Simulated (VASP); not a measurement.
Here is a VASP 6.6.1 calculation.

INCAR

```
SYSTEM = CdTe
ALGO = Normal
EDIFF = 1E-6
ENCUT = 500
GGA = PE
GGA_COMPAT = .False.
ISIF = 2
ISMEAR = 0
LASPH = .True.
LCHARG = .False.
LREAL = .False.
LWAVE = .False.
NBANDS = 16
NELM = 120
PREC = Accurate
SIGMA = 0.01
```

The input KPOINTS:

```
k-points
0
Gamma
  6 6 6
  0 0 0
```

The input POSCAR:

```
CdTe
1.0
    0.0000000000      3.2050000000      3.2050000000
    3.2050000000      0.0000000000      3.2050000000
    3.2050000000      3.2050000000      0.0000000000
Cd Te
1 1
Direct
    0.0000000000      0.0000000000      0.0000000000
    0.7500000000      0.7500000000      0.7500000000
```

Potentials or basis: VASP PAW PBE potentials, release 64 (Cd, Te).

Command:

```bash
$ cat potpaw_PBE.64/Cd/POTCAR potpaw_PBE.64/Te/POTCAR > POTCAR
$ mpirun -np 1 vasp_std > vasp.out
```

(1) Estimate the band gap on the k mesh.

(2) Predict the pressure.

## Answers

(1) 0.87 eV.

(2) 4.4 GPa.

Caveat: the cell stands under pressure; spin-orbit coupling is left out, which moves the levels of the heavy elements.

Time and hardware: the PBE single point behind this (2 atoms in its input) took 14 s of wall time on one MPI rank of Intel Xeon Platinum 8375C (Ice Lake). The host was shared, so the time is rough.
